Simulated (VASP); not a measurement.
Set up this calculation in VASP 6.6.1, as the native input.

- Task: single point
- Functional: r2SCAN
- Potentials or basis: VASP PAW PBE potentials, release 64 (W_sv, Se)
- Cutoff: 520 eV
- k mesh: 10 × 10 × 4
- Occupations: fermi-dirac, width 0.1 eV
- Spin: no spin polarisation
- Dipole correction: no
- Further INCAR settings: ALGO = Normal; EDIFF = 1e-06; NBANDS = 35

Crystal: WSe2.

```
W Se
1.0
     3.31525    0.00000    0.00000
    -1.65763    2.87109    0.00000
     0.00000    0.00000   13.71261
W Se
2 4
Direct
  0.33333 0.66667 0.25000
  0.66667 0.33333 0.75000
  0.33333 0.66667 0.62883
  0.66667 0.33333 0.12883
  0.33333 0.66667 0.87117
  0.66667 0.33333 0.37117
```

One way to write it, as run:

POSCAR

```
WSe2
1.0
    3.3152516012      0.0000000000      0.0000000000
   -1.6576258006      2.8710921066      0.0000000000
    0.0000000000      0.0000000000     13.7126056871
W Se
2 4
Direct
    0.3333333333      0.6666666667      0.2500000000
    0.6666666667      0.3333333333      0.7500000000
    0.3333333333      0.6666666667      0.6288332935
    0.6666666667      0.3333333333      0.1288332935
    0.3333333333      0.6666666667      0.8711667065
    0.6666666667      0.3333333333      0.3711667065
```

INCAR.step1

```
SYSTEM = WSe2
  ALGO = Normal
  EDIFF = 1E-4
  ENCUT = 520
  GGA = PE
  ISMEAR = -1
  LASPH = .TRUE.
  LCHARG = .FALSE.
  LREAL = .FALSE.
  LWAVE = .TRUE.
  NBANDS = 35
  NELM = 80
  PREC = Accurate
  SIGMA = 0.1
```

INCAR.step2

```
SYSTEM = WSe2
  ALGO = Normal
  EDIFF = 1E-6
  ENCUT = 520
  ISIF = 2
  ISMEAR = -1
  ISTART = 1
  LASPH = .TRUE.
  LCHARG = .TRUE.
  LELF = .TRUE.
  LMIXTAU = .TRUE.
  LREAL = .FALSE.
  LVHAR = .TRUE.
  LWAVE = .FALSE.
  METAGGA = R2SCAN
  NBANDS = 35
  NELM = 80
  PREC = Accurate
  SIGMA = 0.1
```

KPOINTS

```
k-points
0
G
  10 10 4
  0 0 0
```

Potentials or basis: VASP PAW PBE potentials, release 64 (W_sv, Se).

Launch:

```bash
$ cat potpaw_PBE.64/W_sv/POTCAR potpaw_PBE.64/Se/POTCAR > POTCAR
$ cp INCAR.step1 INCAR
$ mpirun -np 1 vasp_std > vasp.out
$ cp INCAR.step2 INCAR
$ mpirun -np 1 vasp_std > vasp.out
```

Results of the run:

- Pressure: 0.3 GPa
- Largest force: 0.044 eV/Å
- Band gap on the k mesh: 1.37 eV (least direct gap 1.88 eV)

Caveat: the PAW data sets were made with another functional, which shifts forces and pressure a little; spin-orbit coupling is left out, which moves the levels of the heavy elements.

Wall time 12 min on 1 thread of Intel(R) Xeon(R) Platinum 8259CL CPU @ 2.50GHz (Skylake/Cascade Lake), with other jobs on the host, peak memory 0.4 GiB.
